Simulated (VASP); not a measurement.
A run of VASP 6.6.1:

File INCAR:

```
ALGO = Normal ; EDIFF = 1E-7
ENCUT = 520 ; GGA = PE
ISIF = 2 ; ISMEAR = -1
LASPH = T ; LCHARG = F
LREAL = Auto ; LWAVE = F
NBANDS = 186 ; NELECT = 320.0
NELM = 60 ; PREC = Accurate
SIGMA = 0.01
```

Contents of KPOINTS:

```
Automatic mesh
0
Gamma
  1 1 1
  0.25 0.25 0.25
```

POSCAR

```
La16HO24
1.0
    7.8811453700     -0.0000000600      0.0000000000
   -3.9405726400      6.8252721300      0.0000000000
    0.0000000000      0.0000000000     12.3757188400
La O H
16 24 1
Direct
    0.3349969092      0.1646137485      0.3745895321
    0.1711814492      0.3383876063      0.1230234321
    0.3290415199      0.1589645492      0.8774591866
    0.1671317802      0.3366002312      0.6266020422
    0.3353714812      0.6683942316      0.3751088605
    0.1637450800      0.8345388575      0.1239601861
    0.3281910727      0.6682947900      0.8775309779
    0.1623822732      0.8352130588      0.6203771606
    0.8477687928      0.1728237319      0.3752965054
    0.6664170275      0.3366390291      0.1257950310
    0.8349783623      0.1666220402      0.8813663102
    0.6526898394      0.3054003473      0.6262004978
    0.8351581061      0.6662711763      0.3769067588
    0.6664335567      0.8360482108      0.1258708000
    0.8235798506      0.6614315865      0.8822548755
    0.6512408455      0.8517683350      0.6266626237
    0.3340707793      0.1657607682      0.1773299992
    0.1776250583      0.3405229155      0.3230067477
   -0.0045759284     -0.0075035114     -0.0002669656
    0.3287420710      0.1612052373      0.6788227400
    0.1674925446      0.3361223101      0.8279055800
    0.0100102380      0.0147784022      0.4990828519
    0.3340314086      0.6674683243      0.1774041457
    0.1700585103      0.8367545911      0.3261312288
   -0.0041637122      0.5054531372      0.0000141495
    0.3268380879      0.6683432304      0.6788305229
    0.1469727428      0.8268095455      0.8176194179
    0.0083514574      0.4968356710      0.4984132433
    0.8407577758      0.1701661624      0.1761538825
    0.6664319898      0.3326434347      0.3258558643
    0.4918660073     -0.0031759711     -0.0024715274
    0.8410513977      0.1713663821      0.6828359930
    0.6630090678      0.3327713038      0.8222988246
    0.4963928721      0.0002881776      0.5130340589
    0.8338750630      0.6668172720      0.1805927600
    0.6666003548      0.8388984999      0.3256848756
    0.5076976704      0.5046140636      0.0029857973
    0.8134331606      0.6572594938      0.6593171685
    0.6618766243      0.8353776822      0.8224133569
    0.5370346607      0.5226203038      0.5122044840
    0.7176620703      0.6113019737      0.5939235395
```

Potentials or basis: VASP PAW PBE potentials, release 64 (La, O, H).

Launch:

```bash
$ cat potpaw_PBE.64/La/POTCAR potpaw_PBE.64/O/POTCAR potpaw_PBE.64/H/POTCAR > POTCAR
$ mpirun -np 1 vasp_std > vasp.out
```

Hardware: 1 thread of Intel(R) Xeon(R) Platinum 8259CL CPU @ 2.50GHz (Skylake/Cascade Lake), with other jobs on the host.

Question: Estimate the wall time of this run.

Answer: It took 58 min on 1 thread of Intel(R) Xeon(R) Platinum 8259CL CPU @ 2.50GHz (Skylake/Cascade Lake), on a shared host, peak memory 1 GiB. Counts: scf iterations 24, k points 6.
